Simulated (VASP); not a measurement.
Set up this calculation in VASP 6.6.1, as the native input.

```yaml
Task: single point
Functional: PBE
Dispersion: D3(BJ)
Potentials_or_basis: VASP PAW PBE potentials, release 64 (Si)
Cutoff: 520 eV
k_mesh: 16 × 16 × 16
Occupations: gaussian, width 0.15 eV
Spin: no spin polarisation
Dipole_correction: no
Further_INCAR_settings: ALGO = Normal; EDIFF = 1e-06; NBANDS = 8
```

The structure of Si lies in POSCAR:

```
Si
1.0
   -1.6859130799      1.5396668942      1.3400172760
    1.5884541362     -1.5860492875      1.2768503167
    1.7264013977      1.6265376053     -1.3973789172
Si
1
Direct
    0.0000000000      0.0000000000      0.0000000000
```

The input as run:

INCAR

```
SYSTEM = Si
PREC     = Accurate       ! precision mode
ENCUT    = 520            ! plane-wave cutoff, eV
EDIFF    = 1E-6           ! SCF threshold, eV
ISMEAR   = 0              ! smearing method
SIGMA    = 0.15           ! smearing width, eV
LREAL    = .False.        ! projectors in reciprocal space
LASPH    = .True.         ! aspherical terms in the spheres
NELM     = 100            ! most SCF steps
ALGO     = Normal         ! electronic algorithm
ISIF     = 2              ! what is computed and relaxed
LWAVE    = .False.        ! write WAVECAR
LCHARG   = .False.        ! write CHGCAR
GGA      = PE             ! functional
IVDW     = 12             ! dispersion correction
NBANDS   = 8              ! bands
```

KPOINTS

```
Automatic mesh
0
Gamma
  16 16 16
  0 0 0
```

Potentials or basis: VASP PAW PBE potentials, release 64 (Si).

Run with:

```sh
$ cat potpaw_PBE.64/Si/POTCAR > POTCAR
$ mpirun -np 1 vasp_std > vasp.out
```

It gave:

```
Pressure                   : 0.7 GPa
Band gap on the k mesh     : zero (bands 2 and 3 overlap by 13.32 eV)
Dispersion energy per atom : -0.454 eV
```

It took 120 s on 1 thread of Intel(R) Xeon(R) Platinum 8259CL CPU @ 2.50GHz (Skylake/Cascade Lake) (shared host), peak memory 0.29 GiB.
